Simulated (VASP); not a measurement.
ZnO:

```
Zn O
1.0
     6.55983    0.00000    0.00000
    -3.27991    5.68098    0.00000
     0.00000    0.00000   10.58810
Zn O
16 16
Direct
  0.33333 0.16667 0.25031
  0.16667 0.33333 0.00031
  0.33333 0.16667 0.75031
  0.16667 0.33333 0.50031
  0.33333 0.66667 0.25031
  0.16667 0.83333 0.00031
  0.33333 0.66667 0.75031
  0.16667 0.83333 0.50031
  0.83333 0.16667 0.25031
  0.66667 0.33333 0.00031
  0.83333 0.16667 0.75031
  0.66667 0.33333 0.50031
  0.83333 0.66667 0.25031
  0.66667 0.83333 0.00031
  0.83333 0.66667 0.75031
  0.66667 0.83333 0.50031
  0.33333 0.16667 0.43985
  0.16667 0.33333 0.18985
  0.33333 0.16667 0.93985
  0.16667 0.33333 0.68985
  0.33333 0.66667 0.43985
  0.16667 0.83333 0.18985
  0.33333 0.66667 0.93985
  0.16667 0.83333 0.68985
  0.83333 0.16667 0.43985
  0.66667 0.33333 0.18985
  0.83333 0.16667 0.93985
  0.66667 0.33333 0.68985
  0.83333 0.66667 0.43985
  0.66667 0.83333 0.18985
  0.83333 0.66667 0.93985
  0.66667 0.83333 0.68985
```

Program: VASP 6.6.1. Alike in all runs: task single point; no spin polarisation; cell as given; k mesh 1 × 1 × 1, shifted; smearing gaussian 0.01 eV.

Question: Order these runs on this cell by their pressure, lowest first.
A. level r2SCAN; potentials or basis VASP PAW PBE potentials, release 64 (Zn, O); cutoff (eV) 660
B. level PBE; potentials or basis VASP PAW PBE potentials, release 64 (Zn, O); cutoff (eV) 600
C. level LDA; potentials or basis VASP PAW LDA potentials, release 64 (Zn, O); cutoff (eV) 600

Answer: C (-11.1 GPa), A (-5.8 GPa), B (0.2 GPa).

Caveats: all runs use coarse meshes; the PAW data sets were made with another functional, which shifts forces and pressure a little (at least some runs).

Wall-clock times with 32 atoms in the input: LDA single point, 5 min; PBE single point, 6.1 min; r2SCAN single point, 15 min. They ran on one MPI rank of Intel Xeon (Emerald Rapids). Launch command: `mpirun -np 1 vasp_std > vasp.out`. Each time covers all that its run computed. The hosts were shared, so the times are rough.
